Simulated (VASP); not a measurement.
# KF (Pm-3m) in VASP: settings compared

KF is run at these levels: HSE06, PBE-based screened hybrid with 15 % exact exchange, PBE-based screened hybrid with 10 % exact exchange; tasks: single point.

All numbers are computed with VASP 6.6.1; they aren't measurements. Logs are shortened: lines on timing, memory, paths and dates and some standing lists are left out, and cuts for length are marked.

## (1) The cell of the first run

It takes space group Pm-3m (No. 221, cubic). The conventional cell has a = 3.179 Å, b = 3.179 Å, c = 3.179 Å, α = 90.00°, β = 90.00°, γ = 90.00°. Within 3.6 Å of K (site symmetry m-3m) lie 8 F at 2.75 Å and 6 K at 3.18 Å. F (site symmetry m-3m) has 8 K at 2.75 Å and 6 F at 3.18 Å within 3.6 Å.

## (2) Single point, HSE06

Input file POSCAR:

```
KF
1.0
    3.1788707423      0.0000000000      0.0000000000
    0.0000000000      3.1788707423      0.0000000000
    0.0000000000      0.0000000000      3.1788707423
K F
1 1
Direct
    0.0000000000      0.0000000000      0.0000000000
    0.5000000000      0.5000000000      0.5000000000
```

Input file INCAR.step1:

```
SYSTEM = KF
ALGO     = Normal         ! electronic algorithm
EDIFF    = 1E-5           ! SCF threshold, eV
ENCUT    = 520            ! plane-wave cutoff, eV
GGA      = PE             ! functional
ISIF     = 2              ! what is computed and relaxed
ISMEAR   = 0              ! smearing method
LASPH    = .TRUE.         ! aspherical terms in the spheres
LCHARG   = .FALSE.        ! write CHGCAR
LREAL    = .FALSE.        ! projectors in reciprocal space
LWAVE    = .TRUE.         ! write WAVECAR
NBANDS   = 15             ! bands
NELM     = 60             ! most SCF steps
PREC     = Accurate       ! precision mode
SIGMA    = 0.01           ! smearing width, eV
```

Input file INCAR.step2:

```
SYSTEM = KF
ALGO     = Normal         ! electronic algorithm
EDIFF    = 1E-7           ! SCF threshold, eV
ENCUT    = 520            ! plane-wave cutoff, eV
GGA      = PE             ! functional
HFSCREEN = 0.2079         ! screening, 1/A
ISIF     = 2              ! what is computed and relaxed
ISMEAR   = 0              ! smearing method
ISTART   = 1            
LASPH    = .TRUE.         ! aspherical terms in the spheres
LCHARG   = .FALSE.        ! write CHGCAR
LHFCALC  = .TRUE.         ! exact exchange
LREAL    = .FALSE.        ! projectors in reciprocal space
LWAVE    = .FALSE.        ! write WAVECAR
NBANDS   = 15             ! bands
NELM     = 60             ! most SCF steps
PREC     = Accurate       ! precision mode
PRECFOCK = Normal       
SIGMA    = 0.01           ! smearing width, eV
```

Input file KPOINTS:

```
k-points
0
G
  4 4 4
  0 0 0
```

Potentials or basis: VASP PAW PBE potentials, release 64 (K_sv, F).

The run is started by

```
$ cat potpaw_PBE.64/K_sv/POTCAR potpaw_PBE.64/F/POTCAR > POTCAR
$ cp INCAR.step1 INCAR
$ mpirun -np 1 vasp_std > vasp.out
$ cp INCAR.step2 INCAR
$ mpirun -np 1 vasp_std > vasp.out
```

OUTCAR:

```text
SYSTEM = KF
   EDIFF = 1E-7
   ENCUT = 520
   GGA = PE
   HFSCREEN = 0.2079
   ISIF = 2
   ISMEAR = 0
   ISTART = 1
   LASPH = .TRUE.
   LHFCALC = .TRUE.
   LREAL = .FALSE.
   NELM = 60
   PREC = Accurate
   PRECFOCK = Normal

 ion  position               nearest neighbor table
   1  0.000  0.000  0.000-   2 2.75   2 2.75   2 2.75   2 2.75   2 2.75   2 2.75   2 2.75   2 2.75

   2  0.500  0.500  0.500-   1 2.75   1 2.75   1 2.75   1 2.75   1 2.75   1 2.75   1 2.75   1 2.75

  LATTYP: Found a simple cubic cell.
 ALAT       =     3.1788707423

  Lattice vectors:

 A1 = (   3.1788707423,   0.0000000000,   0.0000000000)
 A2 = (   0.0000000000,   3.1788707423,   0.0000000000)
 A3 = (   0.0000000000,   0.0000000000,   3.1788707423)

Analysis of symmetry for initial positions (statically):
=====================================================================
 Subroutine PRICEL returns:
 Original cell was already a primitive cell.

 Routine SETGRP: Setting up the symmetry group for a
 simple cubic supercell.

 Subroutine GETGRP returns: Found 48 space group operations
 (whereof 48 operations were pure point group operations)
 out of a pool of 48 trial point group operations.

The static configuration has the point symmetry O_h .

Analysis of symmetry for dynamics (positions and initial velocities):
=====================================================================
 Subroutine PRICEL returns:
 Original cell was already a primitive cell.

 Routine SETGRP: Setting up the symmetry group for a
 simple cubic supercell.

 Subroutine GETGRP returns: Found 48 space group operations
 (whereof 48 operations were pure point group operations)
 out of a pool of 48 trial point group operations.

The dynamic configuration has the point symmetry O_h .

 Subroutine INISYM returns: Found 48 space group operations
 (whereof 48 operations are pure point group operations),
 and found     1 'primitive' translations

----------------------------------------------------------------------------------------

                                     Primitive cell

  volume of cell :      32.1232

  direct lattice vectors                    reciprocal lattice vectors
     3.178870742  0.000000000  0.000000000     0.314577119  0.000000000  0.000000000
     0.000000000  3.178870742  0.000000000     0.000000000  0.314577119  0.000000000
     0.000000000  0.000000000  3.178870742     0.000000000  0.000000000  0.314577119

  length of vectors
     3.178870742  3.178870742  3.178870742     0.314577119  0.314577119  0.314577119

  position of ions in fractional coordinates (direct lattice)
     0.000000000  0.000000000  0.000000000
     0.500000000  0.500000000  0.500000000

  ion indices of the primitive-cell ions
   primitive index   ion index
                 1           1
                 2           2

----------------------------------------------------------------------------------------

 KPOINTS: k-points

Automatic generation of k-mesh.
 Grid dimensions read from file:
 generate k-points for:    4    4    4

 Generating k-lattice:

  Cartesian coordinates                     Fractional coordinates (reciprocal lattice)
     0.078644280  0.000000000  0.000000000     0.250000000  0.000000000  0.000000000
     0.000000000  0.078644280  0.000000000     0.000000000  0.250000000  0.000000000
     0.000000000  0.000000000  0.078644280     0.000000000  0.000000000  0.250000000

  Length of vectors
     0.078644280  0.078644280  0.078644280

  Shift w.r.t. Gamma in fractional coordinates (k-lattice)
     0.000000000  0.000000000  0.000000000

 Subroutine IBZKPT returns following result:
 ===========================================

 Found     10 irreducible k-points:

 Following reciprocal coordinates:
            Coordinates               Weight
  0.000000  0.000000  0.000000      1.000000
  0.250000  0.000000  0.000000      6.000000
  0.500000  0.000000  0.000000      3.000000
  0.250000  0.250000  0.000000     12.000000
  0.500000  0.250000  0.000000     12.000000
  0.500000  0.500000  0.000000      3.000000
  0.250000  0.250000  0.250000      8.000000
  0.500000  0.250000  0.250000     12.000000
  0.500000  0.500000  0.250000      6.000000
  0.500000  0.500000  0.500000      1.000000
   k-points           NKPTS =     10   k-points in BZ     NKDIM =     64   number of bands    NBANDS=     15
   number of dos      NEDOS =    301   number of ions     NIONS =      2
   total plane-waves  NPLWV =  13824
   dimension x,y,z NGX =    24 NGY =   24 NGZ =   24
   dimension x,y,z NGXF=    48 NGYF=   48 NGZF=   48
   ions per type =               1   1
   NGX,Y,Z   is equivalent  to a cutoff of  12.55, 12.55, 12.55 a.u.
   NGXF,Y,Z  is equivalent  to a cutoff of  25.10, 25.10, 25.10 a.u.
 SYSTEM =  KF
   PREC   = accura    normal or accurate (medium, high low for compatibility)
   ISTART =      1    job   : 0-new  1-cont  2-samecut
   ICHARG =      0    charge: 1-file 2-atom 10-const
   ISPIN  =      1    spin polarized calculation?
   LNONCOLLINEAR =      F non collinear calculations
   LSORBIT =      F    spin-orbit coupling
   LASPH  =      T    aspherical Exc in radial PAW
   ENCUT  =  520.0 eV  38.22 Ry    6.18 a.u.   5.91  5.91  5.91*2*pi/ulx,y,z
   NELM   =     60;   NELMIN=  2; NELMDL=  0     # of ELM steps
   EDIFF  = 0.1E-06   stopping-criterion for ELM
   LREAL  =      F    real-space projection
   EDIFFG = 0.1E-05   stopping-criterion for IOM
   NSW    =      0    number of steps for IOM
   IBRION =     -1    ionic relax: 0-MD 1-quasi-New 2-CG
   NFREE  =      0    steps in history (QN), initial steepest desc. (CG)
   ISIF   =      2    stress and relaxation
   ISYM   =      3    0-nonsym 1-usesym 2-fastsym
   POTIM  = 0.5000    time-step for ionic-motion
   TEBEG  =    0.0;   TEEND  =   0.0 temperature during run
   PSTRESS=    0.0 pullay stress
   NELECT =      16.0000    total number of electrons
   NUPDOWN=      -1.0000    fix difference up-down
   EMIN   =  10.00;   EMAX   =-10.00  energy-range for DOS
   EFERMI =   0.00;   METHOD = LEGACY
   ISMEAR =     0;   SIGMA  =   0.01  broadening in eV -4-tet -1-fermi 0-gaus
   EFERMI_NEDOS =   21; number of points for ismear=-14 and -15
   IALGO  =     38    algorithm
   IMIX   =      1    mixing-type and parameters
     AMIX     =   0.40;   BMIX     =  1.00
     AMIX_MAG =   1.60;   BMIX_MAG =  1.00
  volume/ion in A,a.u.               =      16.06       108.39
  Fermi-wavevector in a.u.,A,eV,Ry     =   1.297703  2.452303 22.912659  1.684033
  Thomas-Fermi vector in A             =   2.429078
   LORBIT       =      0    0 simple, 1 ext, 2 COOP (PROOUT), +10 PAW based schemes
   GGA     = PE    functional components
   LHFCALC =     T    Hartree Fock is set to
   PRECFOCK=normal    Normal, Fast or Accurate (Low or Medium for compatibility)
   ENCUT4O =  -1.0   cutoff for four orbital integrals eV
   NKREDX  =     1    reduce k-point grid by
   NKREDY  =     1    reduce k-point grid by
   NKREDZ  =     1    reduce k-point grid by
   AEXX    =    0.2500 exact exchange contribution
   HFSCREEN=    0.2079 screening length (either q_TF or 0.3 A-1)
   HFSCREENC=   0.2079 screening length for correlation (either q_TF or 0.3 A-1)
   ENCUTFOCK=  -1.0 apply spherical cutoff to Coloumb kernel
   IVDW    =     0    specifies the selected vdW correction
   LEPSILON=     F    determine dielectric tensor
   LRPA    =     F    only Hartree local field effects (RPA)
 non-spin polarized calculation
 Gauss-broadening in eV      SIGMA  =   0.01
  energy-cutoff  :      520.00
  volume of cell :       32.12
 maximum number of plane-waves:       912
 NGX is ok and might be reduce to    24

 number of electron      15.9999985 magnetization

 Free energy of the ion-electron system (eV)
  ---------------------------------------------------
  ext. energy  EPLUGINS =         0.00000000
  ---------------------------------------------------
  free energy    TOTEN  =        -9.76641688 eV

  energy without entropy =       -9.76641688  energy(sigma->0) =       -9.76641688

 E-fermi :  -3.2879     XC(G=0):  -7.7274

 val. band max:       -3.3894462852   @ k =   0.5000   0.5000   0.0000
 cond. band min:       5.5084194212   @ k =   0.0000   0.0000   0.0000
 fundamental gap:      8.8978657064
 Fermi energy:        -3.2879366088

 k-point     1 :       0.0000    0.0000    0.0000
  band No.  band energies     occupation
      1     -31.7757      2.00000
      2     -23.9085      2.00000
      3     -13.3325      2.00000
      4     -13.3325      2.00000
      5     -13.3325      2.00000
      6      -3.4210      2.00000
      7      -3.4210      2.00000
      8      -3.4210      2.00000
      9       5.5084      0.00000
     10       7.2473      0.00000
     11       7.2473      0.00000
     12      13.6207      0.00000
     13      13.6207      0.00000
     14      13.6207      0.00000
     15      21.2166      0.00000

 k-point     2 :       0.2500    0.0000    0.0000
  band No.  band energies     occupation
      1     -31.6883      2.00000
      2     -23.9353      2.00000
      3     -13.7560      2.00000
      4     -13.2575      2.00000
      5     -13.2575      2.00000
      6      -4.1285      2.00000
      7      -3.4950      2.00000
      8      -3.4950      2.00000
      9       7.0391      0.00000
     10       7.7543      0.00000
     11       8.7378      0.00000
     12      12.7051      0.00000
     13      12.7051      0.00000
     14      13.8224      0.00000
     15      18.2230      0.00000
[... 113 lines left out ...]
      3     -14.1778      2.00000
      4     -14.1778      2.00000
      5     -13.5740      2.00000
      6      -4.3011      2.00000
      7      -4.3011      2.00000
      8      -4.0218      2.00000
      9       8.6801      0.00000
     10      10.3419      0.00000
     11      10.3833      0.00000
     12      10.3833      0.00000
     13      14.7341      0.00000
     14      14.7341      0.00000
     15      15.5271      0.00000

 k-point    10 :       0.5000    0.5000    0.5000
  band No.  band energies     occupation
      1     -31.3297      2.00000
      2     -23.7180      2.00000
      3     -14.0356      2.00000
      4     -14.0356      2.00000
      5     -14.0356      2.00000
      6      -4.5776      2.00000
      7      -4.5776      2.00000
      8      -4.5776      2.00000
      9       9.8118      0.00000
     10       9.8118      0.00000
     11       9.8118      0.00000
     12      14.9620      0.00000
     13      14.9620      0.00000
     14      14.9620      0.00000
     15      15.6238      0.00000

------------------------ aborting loop because EDIFF is reached ----------------------------------------

  FORCE on cell =-STRESS in cart. coord.  units (eV):
  Direction    XX          YY          ZZ          XY          YZ          ZX
  --------------------------------------------------------------------------------------
  -------------------------------------------------------------------------------------
  Total        0.3450353      0.3450353      0.3450353      0.0000000      0.0000000      0.0000000
  in kB       17.2089964     17.2089964     17.2089964      0.0000000      0.0000000      0.0000000
  external PRESSURE =      17.2089964 kB  Pullay stress =       0.0000000 kB

 VOLUME and BASIS-vectors are now :
 -----------------------------------------------------------------------------
  energy-cutoff  :      520.00
  volume of cell :       32.12
      direct lattice vectors                 reciprocal lattice vectors
     3.178870742  0.000000000  0.000000000     0.314577119  0.000000000  0.000000000
     0.000000000  3.178870742  0.000000000     0.000000000  0.314577119  0.000000000
     0.000000000  0.000000000  3.178870742     0.000000000  0.000000000  0.314577119

 POSITION                                       TOTAL-FORCE (eV/Angst)
 -----------------------------------------------------------------------------------
      0.00000      0.00000      0.00000         0.000000      0.000000      0.000000
      1.58944      1.58944      1.58944         0.000000      0.000000      0.000000
 -----------------------------------------------------------------------------------
    total drift:                                0.000000      0.000000      0.000000

  FREE ENERGIE OF THE ION-ELECTRON SYSTEM (eV)
  ---------------------------------------------------
  free  energy   TOTEN  =        -9.7664168820 eV

  energy  without entropy=       -9.7664168820  energy(sigma->0) =       -9.76641688
```

Wall time 3 min (1 thread of AMD EPYC 7R13 (Zen 3), shared host); peak memory 0.22 GiB.

What came out:

```yaml
Free_energy: -9.7664 eV
Pressure: 1.7 GPa
Band_gap_on_the_k_mesh: 8.90 eV (least direct gap 8.93 eV)
```

Caveat: the k points lie up to 0.49 Å⁻¹ apart; the structure was generated, so it needn't be the stable form of KF; the PAW data sets were made with another functional, which shifts forces and pressure a little.

## (3) Single point, PBE-based screened hybrid with 15 % exact exchange

POSCAR is that of step 2.

Input file INCAR.step1:

```
PREC = Accurate
ENCUT = 520
EDIFF = 1E-5
ISMEAR = 0
SIGMA = 0.01
LREAL = F
LASPH = T
NELM = 100
ALGO = Normal
ISIF = 2
LWAVE = T
NBANDS = 15
GGA = PE
```

Input file INCAR.step2:

```
PREC = Accurate
ENCUT = 520
EDIFF = 1E-6
ISMEAR = 0
SIGMA = 0.01
LREAL = F
LASPH = T
NELM = 100
ALGO = Normal
ISIF = 2
LWAVE = F
LCHARG = T
GGA = PE
LHFCALC = T
AEXX = 0.15
HFSCREEN = 0.2078
PRECFOCK = Normal
LELF = T
LVHAR = T
NBANDS = 15
ISTART = 1
```

Input file KPOINTS:

```
Automatic mesh
0
Gamma
  4 4 4
```

Potentials or basis: VASP PAW PBE potentials, release 64 (K_sv, F).

The run is started by

```
$ cat potpaw_PBE.64/K_sv/POTCAR potpaw_PBE.64/F/POTCAR > POTCAR
$ cp INCAR.step1 INCAR
$ mpirun -np 1 vasp_std > vasp.out
$ cp INCAR.step2 INCAR
$ mpirun -np 1 vasp_std > vasp.out
```

Run time: 2.5 min. Hardware: 1 thread of AMD EPYC 7R13 (Zen 3), shared host; peak memory 0.21 GiB.

The run converged. Its results:

* Free energy: -9.0773 eV
* Pressure: 2.2 GPa
* Band gap on the k mesh: 8.05 eV (least direct gap 8.08 eV)

Levels at points of the mesh, in eV from the valence-band top:
```
           k point  band 4  band 5  band 6  band 7  band 8  band 9  band 10  band 11  band 12  band 13
(0.00, 0.00, 0.00)   -9.89   -9.89   -0.03   -0.03   -0.03    8.05     9.72     9.72    15.91    15.91
(0.50, 0.00, 0.00)   -9.74   -9.74   -1.34   -0.19   -0.19   10.85    11.21    12.96    14.36    14.36
(0.50, 0.50, 0.00)  -10.85   -9.65   -0.64   -0.64    0.00   10.03    10.60    13.68    13.68    16.55
(0.50, 0.50, 0.50)  -10.59  -10.59   -1.18   -1.18   -1.18   12.23    12.23    12.23    17.43    17.43
```

Caveat: the k points lie up to 0.49 Å⁻¹ apart; the structure was generated, so it needn't be the stable form of KF; the PAW data sets were made with another functional, which shifts forces and pressure a little. A k mesh can miss the band edges.

## (4) Single point, PBE-based screened hybrid with 10 % exact exchange

POSCAR is that of step 3.

Input file INCAR.step1:

```
PREC = Accurate
ENCUT = 520
EDIFF = 1E-5
ISMEAR = 0
SIGMA = 0.01
LREAL = False
LASPH = True
NELM = 80
ALGO = Normal
ISIF = 2
LWAVE = True
LCHARG = False
GGA = PE
NBANDS = 15
```

Input file INCAR.step2:

```
PREC = Accurate
ENCUT = 520
EDIFF = 1E-6
ISMEAR = 0
SIGMA = 0.01
LREAL = False
LASPH = True
NELM = 80
ALGO = Normal
ISIF = 2
LWAVE = False
LCHARG = False
GGA = PE
LHFCALC = True
AEXX = 0.1
HFSCREEN = 0.5
PRECFOCK = Normal
ISTART = 1
NBANDS = 15
```

Input file KPOINTS:

```
regular mesh
0
Gamma
  4 4 4
```

The run is started by

```
$ cat potpaw_PBE.64/K_sv/POTCAR potpaw_PBE.64/F/POTCAR > POTCAR
$ cp INCAR.step1 INCAR
$ mpirun -np 1 vasp_std > vasp.out
$ cp INCAR.step2 INCAR
$ mpirun -np 1 vasp_std > vasp.out
```

Run time: 2.2 min. Hardware: 1 thread of AMD EPYC 7R13 (Zen 3), shared host; peak memory 0.22 GiB.

The run converged. Its results:

| Property | Result |
| --- | --- |
| Free energy | -8.5308 eV |
| Pressure | 2.5 GPa |
| Band gap on the k mesh | 7.32 eV (least direct gap 7.36 eV) |

Levels at points of the mesh, in eV from the valence-band top:
```tsv
k point	band 4	band 5	band 6	band 7	band 8	band 9	band 10	band 11	band 12	band 13
(0.00, 0.00, 0.00)	-9.84	-9.84	-0.03	-0.03	-0.03	7.32	8.95	8.95	15.00	15.00
(0.50, 0.00, 0.00)	-9.70	-9.70	-1.32	-0.18	-0.18	10.04	10.42	12.19	13.48	13.48
(0.50, 0.50, 0.00)	-10.78	-9.60	-0.63	-0.63	0.00	9.25	9.82	12.82	12.82	15.73
(0.50, 0.50, 0.50)	-10.52	-10.52	-1.16	-1.16	-1.16	11.40	11.40	11.40	16.65	16.65
```

Caveat: the k points lie up to 0.49 Å⁻¹ apart; the structure was generated, so it needn't be the stable form of KF; the PAW data sets were made with another functional, which shifts forces and pressure a little. A k mesh can miss the band edges.

## (5) Single point, HSE06

POSCAR is that of step 4.

Input file INCAR.step1:

```
  PREC = Accurate
  ENCUT = 520
  EDIFF = 1E-5
  ISMEAR = 0
  SIGMA = 0.01
  LREAL = False
  LASPH = True
  NELM = 60
  ALGO = Normal
  ISIF = 2
  LWAVE = True
  LCHARG = False
  NBANDS = 15
  GGA = PE
```

Input file INCAR.step2:

```
  PREC = Accurate
  ENCUT = 520
  EDIFF = 1E-7
  ISMEAR = 0
  SIGMA = 0.01
  LREAL = False
  LASPH = True
  NELM = 60
  ALGO = Normal
  ISIF = 2
  LWAVE = False
  LCHARG = False
  GGA = PE
  LHFCALC = True
  HFSCREEN = 0.2079
  PRECFOCK = Normal
  NBANDS = 15
  ISTART = 1
```

Input file KPOINTS:

```
Automatic mesh
0
Gamma
  4 4 4
```

The run is started by

```
$ cat potpaw_PBE.64/K_sv/POTCAR potpaw_PBE.64/F/POTCAR > POTCAR
$ cp INCAR.step1 INCAR
$ mpirun -np 1 vasp_std > vasp.out
$ cp INCAR.step2 INCAR
$ mpirun -np 1 vasp_std > vasp.out
```

Run time: 3.2 min. Hardware: 1 thread of AMD EPYC 7R13 (Zen 3), shared host; peak memory 0.21 GiB.

It converged, with:

```
Free energy            : -9.7664 eV
Pressure               : 1.7 GPa
Band gap on the k mesh : 8.90 eV (least direct gap 8.93 eV)
```

Levels at points of the mesh, in eV from the valence-band top:
```csv
k point,band 5,band 6,band 7,band 8,band 9,band 10,band 11,band 12
"(0.00, 0.00, 0.00)",-9.94,-0.03,-0.03,-0.03,8.90,10.64,10.64,17.01
"(0.50, 0.00, 0.00)",-9.79,-1.35,-0.18,-0.18,11.80,12.13,13.86,15.41
"(0.50, 0.50, 0.00)",-9.69,-0.64,-0.64,0.00,10.94,11.51,14.69,14.69
"(0.50, 0.50, 0.50)",-10.65,-1.19,-1.19,-1.19,13.20,13.20,13.20,18.35
```

Caveat: the k points lie up to 0.49 Å⁻¹ apart; the structure was generated, so it needn't be the stable form of KF; the PAW data sets were made with another functional, which shifts forces and pressure a little.

## (6) Summary

```tsv
level	share of exact exchange	screening parameter	gap on the mesh (eV)	pressure (GPa)
HSE06	0.25	0.2079 1/Å	8.90	1.7
PBE-based screened hybrid with 15 % exact exchange	0.15	0.2078 1/Å	8.05	2.2
PBE-based screened hybrid with 10 % exact exchange	0.1	0.5 1/Å	7.32	2.5
```

Alike in all rows: task single point; potentials or basis VASP PAW PBE potentials, release 64 (K_sv, F); no spin polarisation; cell as given; k mesh 4 × 4 × 4; cutoff (eV) 520; smearing gaussian 0.01 eV.

Caveats: all runs use coarse meshes; the structure was generated, so it needn't be the stable form of KF; the PAW data sets were made with another functional, which shifts forces and pressure a little.

Absolute energies hang on the potentials; compare differences alone.
